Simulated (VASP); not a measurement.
Set up this calculation in VASP 6.6.1, as the native input.

| Quantity | Value |
| --- | --- |
| Task | single point |
| Functional | PBE |
| Potentials or basis | VASP PAW PBE potentials, release 64 (Ba_sv, Zr_sv, O) |
| Cutoff | 600 eV |
| k mesh | 4 × 4 × 4 |
| Occupations | methfessel-paxton, width 0.2 eV |
| Spin | no spin polarisation |
| Dipole correction | no |
| Further INCAR settings | ALGO = Normal; EDIFF = 1e-06; NBANDS = 28 |

The structure of BaZrO3 lies in POSCAR:

```
BaZrO3
1.0
    4.2053548701      0.0000000000      0.0000000000
    0.0000000000      4.2053548701      0.0000000000
    0.0000000000      0.0000000000      4.2053548701
Ba Zr O
1 1 3
Direct
    0.0000000000      0.0000000000      0.0000000000
    0.5000000000      0.5000000000      0.5000000000
    0.5000000000      0.5000000000      0.0000000000
    0.5000000000      0.0000000000      0.5000000000
    0.0000000000      0.5000000000      0.5000000000
```

These files were run (other wordings do the same):

INCAR

```
PREC = Accurate
ENCUT = 600
EDIFF = 1E-6
ISMEAR = 1
SIGMA = 0.2
LREAL = F
LASPH = T
NELM = 120
ALGO = Normal
ISIF = 2
LWAVE = F
LCHARG = T
GGA = PE
LELF = T
LVHAR = T
NBANDS = 28
GGA_COMPAT = F
```

KPOINTS

```
Automatic mesh
0
Gamma
  4 4 4
```

Potentials or basis: VASP PAW PBE potentials, release 64 (Ba_sv, Zr_sv, O).

The run is started by

```bash
$ cat potpaw_PBE.64/Ba_sv/POTCAR potpaw_PBE.64/Zr_sv/POTCAR potpaw_PBE.64/O/POTCAR > POTCAR
$ mpirun -np 1 vasp_std > vasp.out
```

Results of the run:

| Quantity | Value |
| --- | --- |
| Pressure | 3.3 GPa |
| Band gap on the k mesh | 3.16 eV (least direct gap 3.40 eV) |

Caveat: the cell stands under pressure; spin-orbit coupling is left out, which moves the levels of the heavy elements.

Wall time 28 s on 1 thread of Intel Xeon 8481C (shared host), peak memory 0.21 GiB.
